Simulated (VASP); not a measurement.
**Ge: single point with PBEsol**

Ge:

```xyz
2
Lattice="0.0000 2.8379 2.8379 2.8379 0.0000 2.8379 2.8379 2.8379 0.0000" Properties=species:S:1:pos:R:3 pbc="T T T"
Ge    2.8099    2.8099    2.8379
Ge    4.2848    4.2848    4.2568
```

This cell differs from its parent crystal: atoms displaced along several vibrational modes.

| Quantity | Value |
| --- | --- |
| Program | VASP 6.6.1 |
| Task | single point |
| Functional | PBEsol |
| Potentials or basis | VASP PAW PBE potentials, release 64 (Ge_d) |
| Cutoff | 520 eV |
| k mesh | 14 × 14 × 14 |
| Occupations | gaussian, width 0.15 eV |
| Spin | no spin polarisation |

```yaml
Pressure: -0.2 GPa
Largest_force: 0.857 eV/Å
Band_gap_on_the_k_mesh: zero (bands 14 and 15 overlap by 0.26 eV)
```

Forces in eV/Å, atoms in the order of the input:
```
Ge   0.603  0.603 -0.093
Ge  -0.603 -0.603  0.093
```

Stress tensor (GPa, compression positive):
```
-0.21  0.21 -1.66
 0.21 -0.21 -1.66
-1.66 -1.66 -0.10
```

Levels at points of the mesh, in eV from the Fermi level:
```csv
k point,band 12,band 13,band 14,band 15,band 16,band 17
"(0.00, 0.00, 0.00)",-0.48,-0.21,-0.11,0.25,2.13,2.39
"(0.50, 0.00, 0.00)",-7.70,-1.75,-1.26,-0.03,3.25,3.92
"(0.00, 0.00, 0.50)",-8.03,-1.61,-1.34,0.14,3.48,3.87
"(0.50, 0.50, 0.50)",-7.39,-1.69,-1.41,-0.19,3.31,3.70
"(0.50, 0.50, 0.00)",-8.98,-3.18,-3.15,0.54,0.56,9.29
"(0.00, 0.50, 0.50)",-8.79,-3.25,-3.09,0.40,0.71,9.18
```

Wall time 3.6 min on 1 thread of Intel(R) Xeon(R) 6975P-C (Granite Rapids), with other jobs on the host, peak memory 0.61 GiB.

Caveat: the cell differs from its parent crystal (atoms displaced along several vibrational modes); semilocal functionals underestimate gaps, and a narrow one can read as zero; the PAW data sets were made with another functional, which shifts forces and pressure a little.
